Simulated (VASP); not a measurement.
Sn8ClO15 (a cell with a defect): single point with PBE

Sn8ClO15 (a cell with a defect):

```
Sn O Cl
1.0
     4.82746    4.82746    0.00000
    -4.82746    4.82746    0.00000
     0.00000    0.00000    6.47591
Sn O Cl
8 15 1
Direct
  0.98156 0.50250 0.23258
  0.49917 0.00831 0.24958
  0.99694 0.00091 0.00052
  0.48643 0.50133 0.00033
  0.98017 0.50281 0.76849
  0.49995 0.00798 0.75131
  0.99578 0.99786 0.50060
  0.54252 0.52386 0.50011
  0.01419 0.80408 0.24969
  0.52953 0.31621 0.25251
  0.97587 0.19433 0.24810
  0.48545 0.69863 0.24909
  0.30424 0.02355 0.00003
  0.78996 0.52602 0.00101
  0.18424 0.48552 0.99965
  0.69089 0.98799 0.00080
  0.01349 0.80402 0.75160
  0.52856 0.31577 0.74817
  0.97278 0.19431 0.75302
  0.48797 0.69832 0.75156
  0.30378 0.00691 0.50071
  0.82945 0.52767 0.50044
  0.69083 0.98246 0.50011
  0.21371 0.41633 0.50118
```

| Property | Result |
| --- | --- |
| Program | VASP 6.6.1 |
| Task | single point |
| Functional | PBE |
| Potentials or basis | VASP PAW PBE potentials, release 64 (Sn_d, O, Cl) |
| Cutoff | 520 eV |
| k mesh | 1 × 1 × 1, shifted |
| Occupations | gaussian, width 0.01 eV |
| Spin | no spin polarisation |
| Dipole correction | no |
| Charge | 1 |
| Further INCAR settings | ALGO = Normal; EDIFF = 1e-06; NBANDS = 122; NELECT = 208.0 |

The largest force is 0.054 eV/Å.

Forces in eV/Å, atoms in the order of the input:
```
Sn  -0.005  0.021  0.034
Sn   0.010 -0.004  0.001
Sn   0.005 -0.012  0.002
Sn  -0.010  0.009 -0.010
Sn   0.032 -0.001 -0.030
Sn  -0.004  0.008 -0.006
Sn  -0.002 -0.009  0.002
Sn  -0.015 -0.039 -0.003
O    0.003 -0.016 -0.006
O    0.003 -0.042  0.027
O   -0.022 -0.002  0.000
O    0.009  0.000  0.000
O   -0.003 -0.007  0.009
O   -0.031 -0.032  0.013
O    0.030  0.029  0.035
O   -0.001  0.005  0.006
O   -0.008  0.011 -0.011
O    0.003  0.015 -0.021
O    0.017  0.042 -0.011
O   -0.037  0.000  0.013
O    0.001  0.006  0.004
O    0.024  0.010 -0.039
O    0.003  0.004 -0.004
Cl  -0.002  0.003 -0.002
```

Levels at points of the mesh, in eV from the Fermi level:
```
           k point  band 101  band 102  band 103  band 104  band 105  band 106  band 107  band 108
(0.25, 0.25, 0.25)     -0.48     -0.40     -0.34     -0.19      2.77      4.18      4.38      4.58
```

It took 6.9 min on 1 thread of Intel Xeon 8481C (shared host), peak memory 0.4 GiB.

Caveat: the cell carries a net charge on a neutralising background, which shifts energy and pressure; the cell is charged against a uniform background, so pressure and absolute levels hang on convention; spin-orbit coupling is left out, which moves the levels of the heavy elements.
